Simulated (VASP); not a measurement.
The system is NaTbC.

```
Na Tb C
1.0
     4.49155    0.00000    0.00000
     0.00000    4.49155    0.00000
     0.00000    0.00000    3.54736
Na Tb C
1 1 1
Direct
  0.00000 0.00000 0.00000
  0.50000 0.50000 0.50000
  0.50000 0.50000 0.00000
```

The cell was generated, and may not be a known phase.

| Property | Result |
| --- | --- |
| Program | VASP 6.6.1 |
| Task | relaxation of cell and atoms |
| Functional | PBE |
| Potentials or basis | VASP PAW PBE potentials, release 64 (Na_pv, Tb, C) |
| Cutoff | 800 eV |
| k mesh | 4 × 4 × 6 |
| Occupations | gaussian, width 0.1 eV |
| Spin | no spin polarisation |

At the start: pressure 15.8 GPa; volume 23.85 Å³/atom.

Task: Where does the relaxation end?

Result: Over 9 steps the energy falls by 616.0 meV/atom and the volume is 23.20 Å³/atom (-2.7 %); space group P4/mmm (No. 123, to 0.1 Å) before and after.

The path:
```tsv
step	energy change (eV)	largest force (eV/Å)	pressure (GPa)	volume (Å³)
1	0.0000	0.0000	15.83	71.56
2	-1.1201	0.0000	-6.56	95.51
3	-1.6887	0.0000	-1.80	84.47
4	-1.7414	0.0000	-1.54	81.19
5	-1.8411	0.0000	-0.18	71.73
6	-1.8459	0.0000	0.63	68.43
7	-1.8467	0.0000	0.38	69.35
8	-1.8466	0.0000	-0.40	69.87
9	-1.8481	0.0000	-0.01	69.61
```

Final structure:
```yaml
crystal:
  lattice:
    - [4.03081, 0.00000, 0.00000]
    - [0.00000, 4.03081, 0.00000]
    - [0.00000, 0.00000, 4.28437]
  atoms:
    - { symbol: Na, position: [0.00000, 0.00000, 0.00000] }
    - { symbol: Tb, position: [0.50000, 0.50000, 0.50000] }
    - { symbol: C, position: [0.50000, 0.50000, 0.00000] }
```

Caveat: a cell axis changed by over 15 % at a fixed basis, so the end point is rough; semilocal functionals describe open f shells poorly, which spoils levels, moments and volumes.

Run time: the PBE cell relaxation behind this (3 atoms in its input) needed 30 min of wall time on 4 MPI ranks of AMD EPYC 7R43 (Zen 3). Command: `mpirun -np 4 vasp_std > vasp.out`. The host was shared with other jobs.
